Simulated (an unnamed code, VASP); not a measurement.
# Two plane-wave programs on InGa2N3

```
In Ga N
1.0
     4.95301   -2.85687    0.00000
     4.95301    2.85687    0.00000
     0.00000    0.00000    5.33559
In Ga N
2 4 6
Cartesian
  5.0230 0.7620 5.2409
  5.0230 -1.2353 2.5731
  1.7584 0.6972 5.2563
  8.2876 0.6972 5.2563
  8.2876 -1.1705 2.5885
  1.7584 -1.1705 2.5885
  1.7137 1.1142 1.9552
  8.0523 1.1142 1.9552
  8.0523 -0.6409 4.6230
  1.7137 -0.6409 4.6230
  4.8830 1.3344 2.1479
  4.8830 -0.8611 4.8157
```

Change from the starting cell: all N atoms moved 0.5 Å in one direction.

Alike in both runs: task single point; functional PBEsol; k mesh 6 × 6 × 6; occupations gaussian, width 0.05 eV; no spin polarisation.

|  | VASP | unnamed code |
| --- | --- | --- |
| version | VASP 6.6.1 | unnamed code |
| potentials or method | VASP PAW PBE potentials, release 64 (In_d, Ga_d, N) | scalar-relativistic, plane waves, PAW |
| plane-wave cutoff (eV) | 520 | 420 |
| valence electrons in the cell | 108 | 108 |

```csv
,VASP,unnamed code,unnamed code less VASP
gap on the k mesh at the Fermi level (eV),0.92,0.93,+0.007
least direct gap on the mesh (eV),0.92,0.93,+0.007
rms of the force components (eV/Å),7.514,7.658,+0.1443
```

VASP's potentials were made for PBE, not for PBEsol. Atom by atom the forces differ by 0.162 eV/Å (rms over components).

Cost of the runs:

- unnamed code: 59 s of wall time on 2 threads of an Arm Neoverse V2, started by `dft run input.yaml --threads 2 --pin off --max-ram 5120MiB --backend cpu --events-out ev --progress --plain --runs-dir out`.

Each time is that of a single run on a host shared with other jobs, which can slow it. A time includes anything else that the run computed. The unnamed code was a development build.
